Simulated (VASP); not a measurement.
# Cl2 in VASP: a series of runs, part 2 of 2

VASP 6.6.1.

### 4 Relaxation of the atoms, PBEsol

Input file INCAR:

```
PREC = Accurate
ENCUT = 450
EDIFF = 1E-7
ISMEAR = 0
SIGMA = 0.01
LREAL = False
LASPH = True
NELM = 120
ALGO = Normal
ISIF = 2
LWAVE = False
LCHARG = False
GGA = PS
IBRION = 2
NSW = 80
EDIFFG = -0.01
GGA_COMPAT = False
NELMIN = 4
NELMDL = -8
```

Input file KPOINTS:

```
regular mesh
0
Gamma
  1 1 1
```

Input file POSCAR:

```
Cl
1.0
   12.0000000000      0.0000000000      0.0000000000
    0.0000000000     12.5000000000      0.0000000000
    0.0000000000      0.0000000000     13.0000000000
Cl
2
Direct
    0.4500000000      0.4700000000      0.4230769231
    0.4500000000      0.4700000000      0.5769230769
```

Potentials or basis: VASP PAW PBE potentials, release 64 (Cl).

Command:

```bash
> cat potpaw_PBE.64/Cl/POTCAR > POTCAR
> mpirun -np 1 vasp_gam > vasp.out
```

OUTCAR:

```text
PREC = Accurate
   ENCUT = 450
   EDIFF = 1E-7
   ISMEAR = 0
   LREAL = False
   LASPH = True
   NELM = 120
   ISIF = 2
   GGA = PS
   IBRION = 2
   NSW = 80
   EDIFFG = -0.01
   NELMIN = 4
   NELMDL = -8

 ion  position               nearest neighbor table
   1  0.450  0.470  0.423-   2 2.00
   2  0.450  0.470  0.577-   1 2.00

  LATTYP: Found a simple orthorhombic cell.
 ALAT       =    12.0000000000
 B/A-ratio  =     1.0416666667
 C/A-ratio  =     1.0833333333

  Lattice vectors:

 A1 = (  12.0000000000,   0.0000000000,   0.0000000000)
 A2 = (   0.0000000000,  12.5000000000,   0.0000000000)
 A3 = (   0.0000000000,   0.0000000000,  13.0000000000)

Analysis of symmetry for initial positions (statically):
=====================================================================
 Subroutine PRICEL returns:
 Original cell was already a primitive cell.

 Routine SETGRP: Setting up the symmetry group for a
 simple orthorhombic supercell.

 Subroutine GETGRP returns: Found  8 space group operations
 (whereof  2 operations were pure point group operations)
[... 132 lines left out ...]
   NGX = 41   NGY = 43   NGZ = 45

--------------------------------------- Ionic step        1  -------------------------------------------

 number of electron      14.0000002 magnetization

 Free energy of the ion-electron system (eV)
  ---------------------------------------------------
  ext. energy  EPLUGINS =         0.00000000
  ---------------------------------------------------
  free energy    TOTEN  =        -3.84105551 eV

  energy without entropy =       -3.84105551  energy(sigma->0) =       -3.84105551

------------------------ aborting loop because EDIFF is reached ----------------------------------------

  FORCE on cell =-STRESS in cart. coord.  units (eV):
  Direction    XX          YY          ZZ          XY          YZ          ZX
  --------------------------------------------------------------------------------------
  -------------------------------------------------------------------------------------
  Total       -0.0310408     -0.0303519     -0.7908845      0.0000000      0.0000000      0.0000000
  in kB       -0.0255040     -0.0249380     -0.6498139      0.0000000      0.0000000      0.0000000
  external PRESSURE =      -0.2334186 kB  Pullay stress =       0.0000000 kB
[... 59 lines left out ...]
--------------------------------------- Ionic step        3  -------------------------------------------

 number of electron      14.0000004 magnetization

 Free energy of the ion-electron system (eV)
  ---------------------------------------------------
  ext. energy  EPLUGINS =         0.00000000
  ---------------------------------------------------
  free energy    TOTEN  =        -3.84487757 eV

  energy without entropy =       -3.84487757  energy(sigma->0) =       -3.84487757

 E-fermi :  -6.9906     XC(G=0):  -0.4865

 val. band max:       -7.0470128603   @ k =   0.0000   0.0000   0.0000
 cond. band min:      -3.9310810570   @ k =   0.0000   0.0000   0.0000
 fundamental gap:      3.1159318033
 Fermi energy:        -6.9905656399

 k-point     1 :       0.0000    0.0000    0.0000
  band No.  band energies     occupation
      1     -23.4094      2.00000
      2     -19.0024      2.00000
      3     -11.8049      2.00000
      4      -9.8078      2.00000
      5      -9.8078      2.00000
      6      -7.0470      2.00000
      7      -7.0470      2.00000
      8      -3.9311      0.00000
      9      -0.2720      0.00000
     10       0.6204      0.00000
     11       0.7152      0.00000
[... 27 lines left out ...]
  FREE ENERGIE OF THE ION-ELECTRON SYSTEM (eV)
  ---------------------------------------------------
  free  energy   TOTEN  =        -3.8448775721 eV

  energy  without entropy=       -3.8448775721  energy(sigma->0) =       -3.84487757

 reached required accuracy - stopping structural energy minimisation
```

OSZICAR:

```text
N       E                     dE             d eps       ncg     rms          rms(c)
DAV:   1     0.158290007737E+03    0.15829E+03   -0.27668E+03    22   0.646E+02
DAV:   2     0.648081673946E+02   -0.93482E+02   -0.90964E+02    36   0.892E+01
DAV:   3     0.122618479083E+01   -0.63582E+02   -0.63519E+02    36   0.102E+02
[... 55 lines left out ...]
DAV:  12    -0.384487621501E+01   -0.12141E-05   -0.25795E-08    25   0.943E-04    0.148E-04
DAV:  13    -0.384487717023E+01   -0.95522E-06   -0.65686E-09    25   0.630E-04    0.306E-04
DAV:  14    -0.384487742934E+01   -0.25911E-06    0.50178E-09    25   0.276E-04    0.979E-05
DAV:  15    -0.384487753706E+01   -0.10772E-06    0.78956E-09    17   0.154E-04    0.425E-05
DAV:  16    -0.384487757214E+01   -0.35082E-07    0.81210E-09    14   0.106E-04
   3 F= -.38448776E+01 E0= -.38448776E+01  d E =-.382206E-02
```

CONTCAR:

```text
Cl
   1.00000000000000
    12.0000000000000000    0.0000000000000000    0.0000000000000000
     0.0000000000000000   12.5000000000000000    0.0000000000000000
     0.0000000000000000    0.0000000000000000   13.0000000000000000
  Cl
     2
Direct
     0.4500000000000028    0.4699999999999989    0.4238409724040480
     0.4500000000000028    0.4699999999999989    0.5761590275959521

  0.00000000E+00  0.00000000E+00  0.00000000E+00
  0.00000000E+00  0.00000000E+00  0.00000000E+00
```

It took 4.7 min on 1 thread of Intel Xeon 8481C, shared host; peak memory 1.3 GiB.

Results:

| Item | Value |
| --- | --- |
| Free energy | -3.8449 eV |
| Energy gained by relaxing | 1.9 meV/atom |
| Ionic steps | 3 |
| Gap between the frontier levels | 3.12 eV |

Step by step:
```tsv
step	energy change (eV)	largest force (eV/Å)	pressure (GPa)
1	0.0000	0.3787	-0.02
2	-0.0010	0.3472	0.02
3	-0.0038	0.0003	0.00
```

Final structure:
```
Cl
1.0
    12.00000    0.00000    0.00000
     0.00000   12.50000    0.00000
     0.00000    0.00000   13.00000
Cl
2
Direct
  0.45000 0.47000 0.42384
  0.45000 0.47000 0.57616
```

Caveat: the PAW data sets were made with another functional, which shifts forces and pressure a little.

### 5 Single point, B3LYP

Input file POSCAR:

```
Cl
1.0
   12.0000000000      0.0000000000      0.0000000000
    0.0000000000     12.5000000000      0.0000000000
    0.0000000000      0.0000000000     13.0000000000
Cl
2
Direct
    0.4500000000      0.4700000000      0.4227572302
    0.4500000000      0.4700000000      0.5772427698
```

Input file INCAR.step1:

```
  PREC = Accurate
  ENCUT = 400
  EDIFF = 1E-5
  ISMEAR = 0
  SIGMA = 0.01
  LREAL = False
  LASPH = True
  NELM = 120
  ALGO = Normal
  ISIF = 2
  LWAVE = True
  LCHARG = False
  GGA = PE
  NBANDS = 14
  GGA_COMPAT = False
  NELMDL = -8
```

Input file INCAR.step2:

```
  PREC = Accurate
  ENCUT = 400
  EDIFF = 1E-6
  ISMEAR = 0
  SIGMA = 0.01
  LREAL = False
  LASPH = True
  NELM = 120
  ALGO = Normal
  ISIF = 2
  LWAVE = False
  LCHARG = False
  GGA = B3
  LHFCALC = True
  AEXX = 0.2
  AGGAX = 0.72
  AGGAC = 0.81
  ALDAC = 0.19
  PRECFOCK = Normal
  ISTART = 1
  NBANDS = 14
  GGA_COMPAT = False
```

KPOINTS is that of step 4.

Command:

```bash
> cat potpaw_PBE.64/Cl/POTCAR > POTCAR
> cp INCAR.step1 INCAR
> mpirun -np 1 vasp_gam > vasp.out
> cp INCAR.step2 INCAR
> mpirun -np 1 vasp_gam > vasp.out
```

It took 3.7 min on 1 thread of Intel Xeon 8481C, shared host; peak memory 1.1 GiB.

Results (log left out):

| Item | Value |
| --- | --- |
| Free energy | -5.1307 eV |
| Largest force | 0.235 eV/Å |
| Gap between the frontier levels | 4.92 eV |

Forces in eV/Å, atoms in the order of the input:
```
Cl   0.000  0.000  0.235
Cl   0.000  0.000 -0.235
```

Levels at points of the mesh, in eV from the valence-band top:
```
           k point  band 4  band 5  band 6  band 7  band 8  band 9  band 10  band 11
(0.00, 0.00, 0.00)   -2.71   -2.71    0.00    0.00    4.92    8.19     9.04     9.18
```

Caveat: the PAW data sets were made with another functional, which shifts forces and pressure a little.

### 6 Overview

| task | level | potentials or basis | cell | cutoff (eV) | grid for exact exchange (PRECFOCK) | share of exact exchange | gap on the mesh (eV) | largest force (eV/Å) |
| --- | --- | --- | --- | --- | --- | --- | --- | --- |
| single point | PBEsol | VASP PAW PBE potentials, release 64 (Cl) | as given, atomic positions A | 400 | - | - | 3.06 | 0.18 |
| relaxation of the atoms | LDA | VASP PAW LDA potentials, release 64 (Cl) | atoms relaxed, atomic positions B | 450 | - | - | 3.08 | - |
| relaxation of the atoms | PBEsol | VASP PAW PBE potentials, release 64 (Cl) | atoms relaxed, atomic positions B | 450 | - | - | 3.12 | - |
| single point | B3LYP | VASP PAW PBE potentials, release 64 (Cl) | as given, atomic positions C | 400 | Normal | 0.2 | 4.92 | 0.23 |

Alike in all rows: no spin polarisation; k mesh 1 × 1 × 1; smearing gaussian 0.01 eV.

Caveats: the PAW data sets were made with another functional, which shifts forces and pressure a little (at least some runs).

Total energies depend on the potentials used, so only differences within one code and one set of settings carry meaning.
